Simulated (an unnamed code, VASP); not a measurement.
**InSb in VASP and in the unnamed code**

```
In Sb
1.0
     0.00000    3.31857    3.31857
     3.31857    0.00000    3.31857
     3.31857    3.31857    0.00000
In Sb
1 1
Direct
  0.00000 0.00000 0.00000
  0.25000 0.25000 0.25000
```

Alike in both runs: functional PBE; k mesh 12 × 12 × 12; occupations fermi-dirac, width 0.15 eV; no spin polarisation.

The unnamed code relaxed the structure, and its values are those at the end. VASP's run is a single point on that final structure, the one shown.

|  | VASP | unnamed code |
| --- | --- | --- |
| version | VASP 6.6.1 | unnamed code |
| potentials or method | VASP PAW PBE potentials, release 64 (In_d, Sb) | scalar-relativistic, plane waves, PAW |
| plane-wave cutoff (eV) | 520 | 420 |
| valence electrons in the cell | 18 | 28 |

```tsv
	VASP	unnamed code	unnamed code less VASP
gap on the k mesh at the Fermi level (eV)	none	none	-
pressure (GPa)	0.0	0.0	+0.03
```

A gap of «none» marks a metal or a gap that the smearing closes. VASP's potentials hold 18 valence electrons a cell and the unnamed code's 28, so a difference there can come from the potentials and not from the codes.

Neither program's run includes spin-orbit coupling.

Time and hardware:

|  | VASP | unnamed code |
| --- | --- | --- |
| wall time | not given | 96 s |
| run on | 1 core | 1 thread |
| processor | Intel Xeon 6975P-C (Granite Rapids) | AMD EPYC (Zen 3) |
| launch command | `mpirun -np 1 vasp_std > vasp.out` | `dft run input.yaml --threads 1 --pin off --max-ram 2560MiB --backend cpu --events-out ev --progress --plain --runs-dir out` |

Each run was timed once on a host shared with other jobs, which can slow it. The unnamed code's time covers its whole relaxation, of 4 steps. The unnamed code was a development build. These times show the scale of the cost.
